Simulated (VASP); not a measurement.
# HoO (P-6m2) in VASP: notebook

Runs on HoO. Level: PBE. Tasks: single point, relaxation of cell and atoms.

Everything below comes from runs of VASP 6.6.1. Logs are shortened: lines on timing, memory, paths and dates and some standing lists are left out, and cuts for length are marked.

## Step 1: The cell of the first run

It takes space group P-6m2 (No. 187, hexagonal). Conventional cell: a = 3.239 Å, b = 3.239 Å, c = 3.099 Å, α = 90.00°, β = 90.00°, γ = 120.00°. Ho (site symmetry -6m2) has 6 O at 2.43 Å and 8 Ho at 3.10 to 3.24 Å within 3.3 Å. Within 3.3 Å of O (site symmetry -6m2) lie 6 Ho at 2.43 Å and 8 O at 3.10 to 3.24 Å.

## Step 2: Single point, PBE

INCAR reads:

```
  PREC = Accurate
  ENCUT = 600
  EDIFF = 1E-6
  ISMEAR = 0
  SIGMA = 0.2
  LREAL = F
  LASPH = T
  NELM = 200
  ALGO = Normal
  ISIF = 2
  LWAVE = F
  LCHARG = F
  GGA = PE
  NBANDS = 40
  GGA_COMPAT = F
  LMAXMIX = 6
```

KPOINTS reads:

```
Automatic mesh
0
Gamma
  8 6 6
```

POSCAR reads:

```
HoO
1.0
    0.0000000000      0.0000000000      3.0991777797
    6.4780322857     -0.0000000001      0.0000000000
   -3.2390161428      5.6101405260      0.0000000000
Ho O
4 4
Direct
    0.0000000000      0.3333333333      0.1666666667
    0.0000000000      0.3333333333      0.6666666667
    0.0000000000      0.8333333333      0.1666666667
    0.0000000000      0.8333333333      0.6666666667
    0.5000000000      0.5000000000      0.5000000000
    0.5000000000      0.5000000000      1.0000000000
    0.5000000000      1.0000000000      0.5000000000
    0.5000000000      0.0000000000      0.0000000000
```

Potentials or basis: VASP PAW PBE potentials, release 64 (Ho_3, O), 4f in core.

The run is started by

```
$ cat potpaw_PBE.64/Ho_3/POTCAR potpaw_PBE.64/O/POTCAR > POTCAR
$ mpirun -np 1 vasp_std > vasp.out
```

OUTCAR:

```text
PREC = Accurate
   ENCUT = 600
   EDIFF = 1E-6
   ISMEAR = 0
   LREAL = F
   LASPH = T
   NELM = 200
   ISIF = 2
   GGA = PE

 ion  position               nearest neighbor table
   1  0.000  0.333  0.167-   8 2.43   8 2.43   5 2.43   5 2.43   6 2.43   6 2.43   4 3.24   4 3.24
                             3 3.24   3 3.24   2 3.24   2 3.24
   2  0.000  0.333  0.667-   7 2.43   7 2.43   6 2.43   6 2.43   5 2.43   5 2.43   3 3.24   3 3.24
                             4 3.24   4 3.24   1 3.24   1 3.24
   3  0.000  0.833  0.167-   6 2.43   6 2.43   7 2.43   7 2.43   8 2.43   8 2.43   2 3.24   2 3.24
                             1 3.24   1 3.24   4 3.24   4 3.24
   4  0.000  0.833  0.667-   5 2.43   5 2.43   8 2.43   8 2.43   7 2.43   7 2.43   1 3.24   1 3.24
                             2 3.24   2 3.24   3 3.24   3 3.24
   5  0.500  0.500  0.500-   4 2.43   4 2.43   1 2.43   1 2.43   2 2.43   2 2.43
   6  0.500  0.500  0.000-   3 2.43   3 2.43   2 2.43   2 2.43   1 2.43   1 2.43
   7  0.500  0.000  0.500-   2 2.43   2 2.43   3 2.43   3 2.43   4 2.43   4 2.43
   8  0.500  0.000  0.000-   1 2.43   1 2.43   4 2.43   4 2.43   3 2.43   3 2.43

  LATTYP: Found a hexagonal cell.
 ALAT       =     6.4780322857
 C/A-ratio  =     0.4784134507

  Lattice vectors:

 A1 = (   6.4780322857,  -0.0000000001,   0.0000000000)
 A2 = (  -3.2390161428,   5.6101405260,   0.0000000000)
 A3 = (   0.0000000000,   0.0000000000,   3.0991777797)

Analysis of symmetry for initial positions (statically):
=====================================================================
 Subroutine PRICEL returns following result:

  LATTYP: Found a hexagonal cell.
 ALAT       =     3.2390161429
 C/A-ratio  =     0.9568269014

  Lattice vectors:

 A1 = (   3.2390161429,  -0.0000000001,   0.0000000000)
 A2 = (  -1.6195080714,   2.8050702630,   0.0000000000)
 A3 = (   0.0000000000,   0.0000000000,   3.0991777797)

   4 primitive cells build up your supercell.

 Routine SETGRP: Setting up the symmetry group for a
 hexagonal supercell.

 Subroutine GETGRP returns: Found 12 space group operations
 (whereof 12 operations were pure point group operations)
 out of a pool of 24 trial point group operations.

The static configuration has the point symmetry D_3h.

Analysis of symmetry for dynamics (positions and initial velocities):
=====================================================================
 Subroutine PRICEL returns following result:

  LATTYP: Found a hexagonal cell.
 ALAT       =     3.2390161429
 C/A-ratio  =     0.9568269014

  Lattice vectors:

 A1 = (   3.2390161429,  -0.0000000001,   0.0000000000)
 A2 = (  -1.6195080714,   2.8050702630,   0.0000000000)
 A3 = (   0.0000000000,   0.0000000000,   3.0991777797)

   4 primitive cells build up your supercell.

 Routine SETGRP: Setting up the symmetry group for a
 hexagonal supercell.

 Subroutine GETGRP returns: Found 12 space group operations
 (whereof 12 operations were pure point group operations)
 out of a pool of 24 trial point group operations.

The dynamic configuration has the point symmetry D_3h.

 Subroutine INISYM returns: Found 12 space group operations
 (whereof 12 operations are pure point group operations),
 and found     4 'primitive' translations

----------------------------------------------------------------------------------------

                                     Primitive cell

  volume of cell :      28.1581

  direct lattice vectors                    reciprocal lattice vectors
     3.239016143 -0.000000000  0.000000000     0.308735726  0.178248654  0.000000000
    -1.619508071  2.805070263  0.000000000     0.000000000  0.356497309  0.000000000
     0.000000000  0.000000000  3.099177780     0.000000000  0.000000000  0.322666227

  length of vectors
     3.239016143  3.239016143  3.099177780     0.356497309  0.356497309  0.322666227

  position of ions in fractional coordinates (direct lattice)
     0.666666667  0.333333333  0.000000000
     0.000000000  0.000000000  0.500000000

  ion indices of the primitive-cell ions
   primitive index   ion index
                 1           1
                 2           6

----------------------------------------------------------------------------------------

 KPOINTS: Automatic mesh

Automatic generation of k-mesh.
 Grid dimensions read from file:
 generate k-points for:    8    6    6

 Generating k-lattice:

  Cartesian coordinates                     Fractional coordinates (reciprocal lattice)
     0.000000000  0.000000000  0.040333278     0.125000000  0.000000000  0.000000000
     0.025727977  0.014854055  0.000000000     0.000000000  0.166666667 -0.000000000
     0.000000000  0.029708109  0.000000000     0.000000000 -0.000000000  0.166666667

  Length of vectors
     0.040333278  0.029708109  0.029708109

  Shift w.r.t. Gamma in fractional coordinates (k-lattice)
     0.000000000  0.000000000  0.000000000

 Subroutine IBZKPT returns following result:
 ===========================================

 Found     35 irreducible k-points:

 Following reciprocal coordinates:
            Coordinates               Weight
  0.000000  0.000000  0.000000      1.000000
  0.125000  0.000000  0.000000      2.000000
  0.250000  0.000000  0.000000      2.000000
  0.375000  0.000000  0.000000      2.000000
  0.500000  0.000000  0.000000      1.000000
  0.000000  0.166667 -0.000000      6.000000
[... 16 lines left out ...]
  0.250000  0.166667  0.166667     12.000000
  0.375000  0.166667  0.166667     12.000000
 [... further k-points ...]
   k-points           NKPTS =     35   k-points in BZ     NKDIM =     35   number of bands    NBANDS=     40
   number of dos      NEDOS =    301   number of ions     NIONS =      8
   total plane-waves  NPLWV =  81648
   dimension x,y,z NGX =    28 NGY =   54 NGZ =   54
   dimension x,y,z NGXF=    56 NGYF=  108 NGZF=  108
   ions per type =               4   4
   NGX,Y,Z   is equivalent  to a cutoff of  15.02, 13.86, 13.86 a.u.
   NGXF,Y,Z  is equivalent  to a cutoff of  30.04, 27.72, 27.72 a.u.
 SYSTEM =  unknown system
   PREC   = accura    normal or accurate (medium, high low for compatibility)
   ISTART =      0    job   : 0-new  1-cont  2-samecut
   ICHARG =      2    charge: 1-file 2-atom 10-const
   ISPIN  =      1    spin polarized calculation?
   LNONCOLLINEAR =      F non collinear calculations
   LSORBIT =      F    spin-orbit coupling
   LASPH  =      T    aspherical Exc in radial PAW
   ENCUT  =  600.0 eV  44.10 Ry    6.64 a.u.   6.19 12.94 12.94*2*pi/ulx,y,z
   NELM   =    200;   NELMIN=  2; NELMDL= -5     # of ELM steps
   EDIFF  = 0.1E-05   stopping-criterion for ELM
   LREAL  =      F    real-space projection
[... 7 lines left out ...]
   TEBEG  =    0.0;   TEEND  =   0.0 temperature during run
   PSTRESS=    0.0 pullay stress
   NELECT =      60.0000    total number of electrons
   NUPDOWN=      -1.0000    fix difference up-down
   EMIN   =  10.00;   EMAX   =-10.00  energy-range for DOS
   EFERMI =   0.00;   METHOD = LEGACY
   ISMEAR =     0;   SIGMA  =   0.20  broadening in eV -4-tet -1-fermi 0-gaus
   EFERMI_NEDOS =   21; number of points for ismear=-14 and -15
   IALGO  =     38    algorithm
   IMIX   =      4    mixing-type and parameters
     AMIX     =   0.40;   BMIX     =  1.00
     AMIX_MAG =   1.60;   BMIX_MAG =  1.00
  volume/ion in A,a.u.               =      14.08        95.01
  Fermi-wavevector in a.u.,A,eV,Ry     =   1.327101  2.507858 23.962558  1.761198
  Thomas-Fermi vector in A             =   2.456439
   LORBIT       =      0    0 simple, 1 ext, 2 COOP (PROOUT), +10 PAW based schemes
   GGA     = PE    functional components
   LHFCALC =     F    Hartree Fock is set to
   AEXX    =    0.0000 exact exchange contribution
   IVDW    =     0    specifies the selected vdW correction
   LEPSILON=     F    determine dielectric tensor
   LRPA    =     F    only Hartree local field effects (RPA)
 non-spin polarized calculation
 Gauss-broadening in eV      SIGMA  =   0.20
  energy-cutoff  :      600.00
  volume of cell :      112.63
 maximum number of plane-waves:      3798
 NGX is ok and might be reduce to    28

 number of electron      59.9999994 magnetization

 Free energy of the ion-electron system (eV)
  ---------------------------------------------------
  ext. energy  EPLUGINS =         0.00000000
  ---------------------------------------------------
  free energy    TOTEN  =       -58.17824153 eV

  energy without entropy =      -58.05153651  energy(sigma->0) =      -58.11488902

 E-fermi :   6.1025     XC(G=0): -11.6101

 val. band max:        6.1018204997   @ k =   0.2500   0.3333   0.3333
 cond. band min:       6.1045871798   @ k =   0.3750   0.3333   0.1667
 fundamental gap:      0.0027666801
 Fermi energy:         6.1024783935

 k-point     1 :       0.0000    0.0000    0.0000
  band No.  band energies     occupation
      1     -19.3446      2.00000
      2     -19.3446      2.00000
      3     -19.3446      2.00000
      4     -18.0968      2.00000
      5     -18.0968      2.00000
      6     -18.0968      2.00000
[... 32 lines left out ...]
     39      11.3991      0.00000
     40      11.4451      0.00000

 k-point     2 :       0.1250    0.0000    0.0000
  band No.  band energies     occupation
      1     -19.2759      2.00000
      2     -19.2759      2.00000
      3     -19.2759      2.00000
      4     -18.1523      2.00000
      5     -18.0743      2.00000
      6     -18.0743      2.00000
[... 32 lines left out ...]
     39      10.6602      0.00000
     40      10.6613      0.00000

 k-point     3 :       0.2500    0.0000    0.0000
  band No.  band energies     occupation
      1     -19.1008      2.00000
      2     -19.1008      2.00000
      3     -19.1008      2.00000
      4     -18.7947      2.00000
      5     -18.2638      2.00000
      6     -18.2638      2.00000
[... 32 lines left out ...]
     39      10.9566      0.00000
     40      10.9628      0.00000

 k-point     4 :       0.3750    0.0000    0.0000
  band No.  band energies     occupation
      1     -19.3245      2.00000
      2     -18.9099      2.00000
      3     -18.9099      2.00000
      4     -18.9099      2.00000
      5     -18.6605      2.00000
      6     -18.6605      2.00000
[... 32 lines left out ...]
     39      10.6612      0.00000
     40      10.6613      0.00000
[... 772 lines left out ...]
     39       9.8887      0.00000
     40       9.9671      0.00000

 k-point    23 :       0.2500    0.1667    0.1667
  band No.  band energies     occupation
      1     -18.9994      2.00000
      2     -18.9365      2.00000
      3     -18.9365      2.00000
      4     -18.7280      2.00000
      5     -18.3131      2.00000
      6     -18.3131      2.00000
[... 32 lines left out ...]
     39       9.9791      0.00000
     40       9.9927      0.00000

 k-point    24 :       0.3750    0.1667    0.1667
  band No.  band energies     occupation
      1     -19.2174      2.00000
      2     -18.8351      2.00000
      3     -18.8351      2.00000
      4     -18.8122      2.00000
      5     -18.6564      2.00000
      6     -18.6564      2.00000
[... 32 lines left out ...]
     39      11.0445      0.00000
     40      11.1096      0.00000

 [... further k-points ...]

------------------------ aborting loop because EDIFF is reached ----------------------------------------

  FORCE on cell =-STRESS in cart. coord.  units (eV):
  Direction    XX          YY          ZZ          XY          YZ          ZX
  --------------------------------------------------------------------------------------
  -------------------------------------------------------------------------------------
  Total        0.5421892      0.5421892      0.8910782     -0.0000000      0.0000000      0.0000000
  in kB        7.7125524      7.7125524     12.6754405     -0.0000000      0.0000000      0.0000000
  external PRESSURE =       9.3668484 kB  Pullay stress =       0.0000000 kB

 VOLUME and BASIS-vectors are now :
 -----------------------------------------------------------------------------
  energy-cutoff  :      600.00
  volume of cell :      112.63
      direct lattice vectors                 reciprocal lattice vectors
     0.000000000  0.000000000  3.099177780     0.000000000  0.000000000  0.322666227
     6.478032286 -0.000000000  0.000000000     0.154367863  0.089124327  0.000000000
    -3.239016143  5.610140526  0.000000000     0.000000000  0.178248654  0.000000000

 POSITION                                       TOTAL-FORCE (eV/Angst)
 -----------------------------------------------------------------------------------
      1.61951      0.93502      0.00000        -0.000000     -0.000000     -0.000000
     -0.00000      3.74009      0.00000         0.000000      0.000000     -0.000000
      4.85852      0.93502      0.00000        -0.000000      0.000000     -0.000000
      3.23902      3.74009      0.00000         0.000000      0.000000     -0.000000
      1.61951      2.80507      1.54959        -0.000000     -0.000000      0.000000
      3.23902     -0.00000      1.54959        -0.000000      0.000000     -0.000000
     -1.61951      2.80507      1.54959        -0.000000      0.000000      0.000000
      0.00000      0.00000      1.54959        -0.000000     -0.000000     -0.000000
 -----------------------------------------------------------------------------------
    total drift:                                0.000000     -0.000000      0.000000

  FREE ENERGIE OF THE ION-ELECTRON SYSTEM (eV)
  ---------------------------------------------------
  free  energy   TOTEN  =       -58.1782415323 eV

  energy  without entropy=      -58.0515365070  energy(sigma->0) =      -58.11488902
```

It took 2.2 min on 1 thread of AMD EPYC 9R45 (Zen 5), shared host; peak memory 0.32 GiB.

What came out:

```
Free energy            : -58.1782 eV
Pressure               : 0.9 GPa
Band gap on the k mesh : zero (bands 30 and 31 overlap by 1.99 eV)
```

Stress tensor (GPa, compression positive):
```
0.77 0.00 0.00
0.00 0.77 0.00
0.00 0.00 1.27
```

Levels at points of the mesh, in eV from the Fermi level:
| k point | band 26 | band 27 | band 28 | band 29 | band 30 | band 31 | band 32 | band 33 | band 34 | band 35 |
| --- | --- | --- | --- | --- | --- | --- | --- | --- | --- | --- |
| (0.00, 0.00, 0.00) | -4.63 | -4.63 | -4.40 | -2.12 | -1.40 | -1.40 | -1.40 | -0.15 | 3.10 | 3.10 |
| (0.50, 0.00, 0.00) | -5.81 | -4.90 | -4.90 | 0.56 | 0.56 | 0.56 | 1.65 | 1.98 | 1.98 | 2.71 |
| (0.00, 0.50, 0.00) | -4.92 | -4.85 | -4.85 | -0.99 | -0.99 | 0.03 | 0.03 | 1.71 | 1.71 | 1.98 |
| (0.50, 0.50, 0.00) | -5.39 | -4.83 | -4.83 | 0.05 | 0.05 | 0.75 | 0.75 | 2.54 | 2.54 | 3.15 |

Caveat: spin-orbit coupling is left out, which moves the levels of the heavy elements; the 4f electrons are frozen in the core, so they carry no moment and show no levels; the run has no spin polarisation. Spin polarisation is off, so any magnetic state and its effect on volume and gap are missing.

## Step 3: Relaxation of cell and atoms, PBE

This run uses another cell than the first one: it holds 2 atoms, not 8.

INCAR reads:

```
PREC = Accurate
ENCUT = 600
EDIFF = 1E-7
ISMEAR = 0
SIGMA = 0.1
LREAL = F
LASPH = T
NELM = 200
ALGO = Normal
ISIF = 3
LWAVE = F
LCHARG = F
GGA = PE
IBRION = 2
NSW = 100
EDIFFG = -0.01
GGA_COMPAT = F
NELMIN = 4
LMAXMIX = 6
```

KPOINTS reads:

```
Automatic mesh
0
Gamma
  18 18 18
```

POSCAR reads:

```
HoO
1.0
    3.2503725897      0.0000000000      0.0000000000
   -1.6251862948      2.8149052344      0.0000000000
    0.0000000000      0.0000000000      3.0790710724
Ho O
1 1
Direct
    0.6666666667      0.3333333333      0.0000000000
    0.0000000000      0.0000000000      0.5000000000
```

Potentials or basis: VASP PAW PBE potentials, release 64 (Ho_3, O), 4f in core.

The run is started by

```
$ cat potpaw_PBE.64/Ho_3/POTCAR potpaw_PBE.64/O/POTCAR > POTCAR
$ mpirun -np 1 vasp_std > vasp.out
```

It took 3.3 min on 1 thread of AMD EPYC 9R45 (Zen 5), shared host; peak memory 0.28 GiB.

Results (log left out):

| Item | Value |
| --- | --- |
| Free energy | -14.5326 eV |
| Relaxed volume | 14.17 Å³/atom |
| Relaxed cell | a = 3.246 Å, b = 3.246 Å, c = 3.105 Å, α = 90.00°, β = 90.00°, γ = 120.00° |
| Space group after relaxing (to 0.1 Å) | P-6m2 (No. 187) |
| Energy gained by relaxing | 0.8 meV/atom |
| Ionic steps | 4 |
| Pressure after relaxing | 0.0 GPa |
| Band gap on the k mesh | zero (an odd number of electrons rules out a gap without spin polarisation) |

The path:
```csv
step,energy change (eV),largest force (eV/Å),pressure (GPa),volume (Å³)
1,0.0000,0.0000,0.87,28.17
2,-0.0012,0.0000,-0.68,28.49
3,-0.0014,0.0000,-0.31,28.41
4,-0.0016,0.0000,0.03,28.34
```

Final structure:
```
Ho O
1.0
     3.24600    0.00000    0.00000
    -1.62300    2.81112    0.00000
     0.00000    0.00000    3.10526
Ho O
1 1
Direct
  0.66667 0.33333 0.00000
  0.00000 0.00000 0.50000
```

Levels at points of the mesh, in eV from the Fermi level:
```tsv
k point	band 5	band 6	band 7	band 8	band 9	band 10
(0.00, 0.00, 0.00)	-5.12	-5.12	-4.40	-2.12	-0.17	3.55
(0.50, 0.00, 0.00)	-7.10	-5.37	-4.62	-1.39	3.07	5.25
(0.00, 0.00, 0.50)	-7.68	-4.88	-4.88	1.63	1.97	1.97
(0.50, 0.00, 0.50)	-6.42	-5.98	-5.78	0.54	2.68	6.10
```

Caveat: spin-orbit coupling is left out, which moves the levels of the heavy elements; the 4f electrons are frozen in the core, so they carry no moment and show no levels; an odd number of electrons without spin polarisation forces a metal; a magnetic or distorted state may lie lower; the run has no spin polarisation. With open d or f shells a metallic result of PBE can be an artefact of self-interaction; +U or a hybrid may open a gap.
